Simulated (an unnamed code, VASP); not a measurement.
## One calculation of CaSe, two programs

```
Ca Se
1.0
    -0.03858    2.96754    2.96754
     2.96754   -0.03858    2.96754
     2.92896    2.92896    0.00000
Ca Se
1 1
Cartesian
  0.0000 0.0000 0.0000
  2.9290 2.9290 2.9675
```

Change from the starting cell: shear_xy strain -2.6%.

Alike in both runs: task single point; functional HSE06; k mesh 6 × 6 × 6; no spin polarisation.

```csv
,VASP,unnamed code
version,VASP 6.6.1,unnamed code
potentials or method,"VASP PAW PBE potentials, release 64 (Ca_sv, Se)","plane waves, PAW"
plane-wave cutoff (eV),520,420
occupations,"gaussian, width 0.01 eV",fixed
valence electrons in the cell,16,26
```

The unnamed code gave:

| Item | Value |
| --- | --- |
| gap on the k mesh at the Fermi level (eV) | 2.91 |
| pressure (GPa) | 0.2 |
| traceless stress, the component that is largest in VASP (GPa) | 0.76 |

Task: Estimate VASP's values.

Result: gap on the k mesh at the Fermi level (eV): 2.92; pressure (GPa): 0.2; traceless stress, the component that is largest in VASP (GPa): 0.75.

VASP's potentials hold 16 valence electrons a cell and the unnamed code's 26, so a difference there can come from the potentials and not from the codes. The unnamed code's warnings: stress exchange threshold loose, stress scf threshold loose.
